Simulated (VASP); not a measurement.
Here is a VASP 6.6.1 calculation.

INCAR

```
  PREC = Accurate
  ENCUT = 400
  EDIFF = 1E-6
  ISMEAR = 0
  SIGMA = 0.02
  LREAL = False
  LASPH = True
  NELM = 120
  ALGO = Normal
  ISIF = 2
  LWAVE = False
  LCHARG = False
  LDIPOL = True
  IDIPOL = 3
  DIPOL = 0.5 0.5 0.500
  GGA = PE
  IVDW = 12
  NBANDS = 16
  GGA_COMPAT = False
  NELMDL = -8
```

The input KPOINTS:

```
regular mesh
0
Gamma
  9 9 1
```

The input POSCAR:

```
ZnSe
1.0
    4.1068761851      0.0000000000      0.0000000000
   -2.0534380926      3.5566591065      0.0000000000
    0.0000000000      0.0000000000     28.0000000000
Zn Se
1 1
Direct
    0.3333333333      0.6666666667      0.5086428571
    0.6666666667      0.3333333333      0.4913571429
```

Potentials or basis: VASP PAW PBE potentials, release 64 (Zn, Se).

Command:

```bash
$ cat potpaw_PBE.64/Zn/POTCAR potpaw_PBE.64/Se/POTCAR > POTCAR
$ mpirun -np 1 vasp_std > vasp.out
```

Predict the largest force.

0.297 eV/Å.

What does it give for the band gap on the k mesh?

1.81 eV.

Estimate the dispersion energy per atom.

-0.132 eV.

Forces in eV/Å, atoms in the order of the input:
```
Zn   0.000  0.000 -0.297
Se   0.000  0.000  0.297
```

Timing: the PBE+D3(BJ) single point behind this (2 atoms in its input) took 98 s of wall time on one MPI rank of Intel Xeon 8481C. The host was shared with other jobs, which can slow a run.
